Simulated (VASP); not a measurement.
Slab: RuBrF, a slab with vacuum.

```xyz
3
Lattice="3.5455 0.0000 0.0000 -1.7728 3.0705 0.0000 0.0000 0.0000 29.3088" Properties=species:S:1:pos:R:3 pbc="T T T"
Ru    0.0000    0.0000    9.0882
F     0.0000    2.0470   10.0721
Br    1.7728    1.0235    7.8397
```

Base run:

| Item | Value |
| --- | --- |
| Program | VASP 6.6.1 |
| Functional | r2SCAN |
| Potentials or basis | VASP PAW PBE potentials, release 64 (Ru_pv, F, Br) |
| Cutoff | 520 eV |
| k mesh | 12 × 12 × 1 |
| Occupations | gaussian, width 0.01 eV |
| Spin | no spin polarisation |

Its results: band gap on the k mesh 1.49 eV, indirect (least direct gap 1.68 eV); largest force 0.033 eV/Å.

The run is repeated on the same cell with these changes: functional from r2SCAN to PBE. What comes out?

Band gap on the k mesh 1.13 eV, indirect (least direct gap 1.35 eV); largest force 0.468 eV/Å.

r2SCAN gives the wider gap, since meta-GGAs in the generalised Kohn-Sham scheme recover part of the derivative discontinuity.

Caveats: the PAW data sets were made with another functional, which shifts forces and pressure a little (some runs).

A k mesh can miss the band edges.

Wall times with 3 atoms in the input: PBE single point, 3.2 min; r2SCAN single point, 16 min. They ran on one MPI rank of Intel Xeon Platinum 8259CL (Skylake/Cascade Lake). Launch command: `mpirun -np 1 vasp_std > vasp.out`. The times give a sense of scale, and aren't a controlled comparison. The hosts were shared, so the times are rough.
